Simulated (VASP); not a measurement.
Runs of VASP 6.6.1 on TiCo3. The structure is that of space group Pm-3m (No. 221), or close to it. The cells are those of the table. 

```tsv
cell	gap on the mesh (eV)	pressure (GPa)
a = 3.795 Å, 4 atoms	none	-32.2
a = 3.498 Å, 4 atoms	none	(b)
a = 3.342 Å, 4 atoms	none	53.7
a = 3.171 Å, 4 atoms	none	152.3
a = 3.641 Å, 4 atoms	none	(a)
a = 3.259 Å, 4 atoms	none	94.2
a = 3.422 Å, 4 atoms	none	25.4
```

Alike in all rows: task single point; level PBEsol; potentials or basis VASP PAW PBE potentials, release 64 (Ti_sv, Co); no spin polarisation; k mesh 10 × 10 × 10; cutoff (eV) 520; smearing fermi-dirac 0.05 eV.

Problem. Estimate the missing entries.

Solution. (a) -19.0; (b) 5.4.

Caveats: the PAW data sets were made with another functional, which shifts forces and pressure a little; the run has no spin polarisation; the cell stands under pressure (at least some runs); the cell stands under tension (at least some runs).

A gap of «none» marks levels without a gap at the run's occupations.

Cost: 7 timed runs behind this (PBEsol single point; inputs of 4 atoms) needed 47 s to 1.8 min of wall time each (median 97 s), on one MPI rank of Intel Xeon 8259CL. Launch command: `mpirun -np 1 vasp_std > vasp.out`. The hosts were shared with other jobs.
